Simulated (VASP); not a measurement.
Input of a VASP 6.6.1 run:

INCAR

```
PREC = Accurate
ENCUT = 600
EDIFF = 1E-7
ISMEAR = 0
SIGMA = 0.1
LREAL = F
LASPH = T
NELM = 80
ALGO = Fast
ISIF = 3
LWAVE = F
LCHARG = F
GGA = PE
IBRION = 2
NSW = 100
EDIFFG = -0.01
```

KPOINTS

```
Automatic mesh
0
Gamma
  6 6 8
```

POSCAR

```
LaHfO
1.0
    3.7657508533     -4.2791865826      0.0000000000
    3.7657508533      4.2791865826      0.0000000000
    0.0000000000      0.0000000000      3.6977493427
La Hf O
2 2 2
Direct
    0.2664689399      0.7335310601      0.0000000000
    0.7335310601      0.2664689399      0.0000000000
    0.7839149170      0.7839149170      0.5000000000
    0.2160850830      0.2160850830      0.5000000000
    0.0000000000      0.5000000000      0.5000000000
    0.5000000000      0.0000000000      0.5000000000
```

Potentials or basis: VASP PAW PBE potentials, release 64 (La, Hf_pv, O).

Command:

```bash
$ cat potpaw_PBE.64/La/POTCAR potpaw_PBE.64/Hf_pv/POTCAR potpaw_PBE.64/O/POTCAR > POTCAR
$ mpirun -np 1 vasp_std > vasp.out
```

(1) Estimate the relaxed volume.

(2) Predict the band gap on the k mesh.

(3) Predict the relaxed cell.

Answers

(1) 19.73 Å³/atom.

(2) zero (bands 27 and 28 overlap by 0.99 eV).

(3) a = 5.684 Å, b = 5.684 Å, c = 3.691 Å, α = 90.00°, β = 90.00°, γ = 97.03°.

Caveat: spin-orbit coupling is left out, which moves the levels of the heavy elements.

Timing: the PBE cell relaxation behind this (6 atoms in its input) took 78 min of wall time on one MPI rank of virtual AMD Turin. The host was shared with other jobs, which can slow a run.
